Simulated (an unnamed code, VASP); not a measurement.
Two plane-wave programs on Pb

Contents of INCAR:

```
SYSTEM = Pb
ALGO     = Fast           ! electronic algorithm
EDIFF    = 1E-6           ! SCF threshold, eV
ENCUT    = 520            ! plane-wave cutoff, eV
GGA      = PS             ! functional
ISIF     = 2              ! what is computed and relaxed
ISMEAR   = 0              ! smearing method
LASPH    = .True.         ! aspherical terms in the spheres
LCHARG   = .False.        ! write CHGCAR
LREAL    = .False.        ! projectors in reciprocal space
LWAVE    = .False.        ! write WAVECAR
NBANDS   = 13             ! bands
NELM     = 60             ! most SCF steps
PREC     = Accurate       ! precision mode
SIGMA    = 0.15           ! smearing width, eV
```

KPOINTS

```
k-points
0
Gamma
  16 16 16
  0 0 0
```

POSCAR

```
Pb
1.0
    0.0000000000      2.4142295000      2.4698000000
    2.5253705000      0.0000000000      2.4698000000
    2.5253705000      2.4142295000      0.0000000000
Pb
1
Direct
    0.0000000000      0.0000000000      0.0000000000
```

Input for the unnamed code:

```yaml
crystal:
  lattice:
    - [0.0, 2.4142295, 2.4698]
    - [2.5253705, 0.0, 2.4698]
    - [2.5253705, 2.4142295, 0.0]
  atoms:
    - { symbol: Pb, position: [0.0, 0.0, 0.0] }
basis:
  ecutwfc: 420
kpoints:
  mp_grid: { grid: [16, 16, 16] }
hamiltonian:
  xc: pbesol
scf:
  occupations: { method: gaussian, width: 0.15 }
output:
  forces: true
  stress: true
  eigenvalues: true
  write_density: true
  write_potential: true
  elf: true
  volumetric_format: npy
```

Change from the starting cell: strain +0.0225 x Voigt [1, -1, 0, 0, 0, 0], atoms carried along.

Alike in both runs: task single point; functional PBEsol; k mesh 16 × 16 × 16; occupations gaussian, width 0.15 eV; no spin polarisation.

|  | VASP | unnamed code |
| --- | --- | --- |
| version | VASP 6.6.1 | unnamed code |
| potentials or method | VASP PAW PBE potentials, release 64 (Pb_d) | scalar-relativistic, plane waves, PAW |
| plane-wave cutoff (eV) | 520 | 420 |
| valence electrons in the cell | 14 | 14 |

|  | VASP | unnamed code | unnamed code less VASP |
| --- | --- | --- | --- |
| gap on the k mesh at the Fermi level (eV) | none | none | - |
| pressure (GPa) | -0.2 | -0.2 | +0.03 |
| traceless stress, the component that is largest in VASP (GPa) | 0.49 | 0.49 | -0.002 |

VASP's potentials were made for PBE, not for PBEsol. A gap of «none» marks a metal or a gap that the smearing closes.

Neither program's run includes spin-orbit coupling.

How long it took:

- unnamed code: 15 s of wall time on 1 thread of an Arm Neoverse V1, started by `dft run input.yaml --threads 1 --pin off --max-ram 2560MiB --backend cpu --events-out ev --progress --plain --runs-dir out`.

Each run was timed once on a host shared with other jobs, which can slow it. A time includes anything else that the run computed. The unnamed code was a development build.
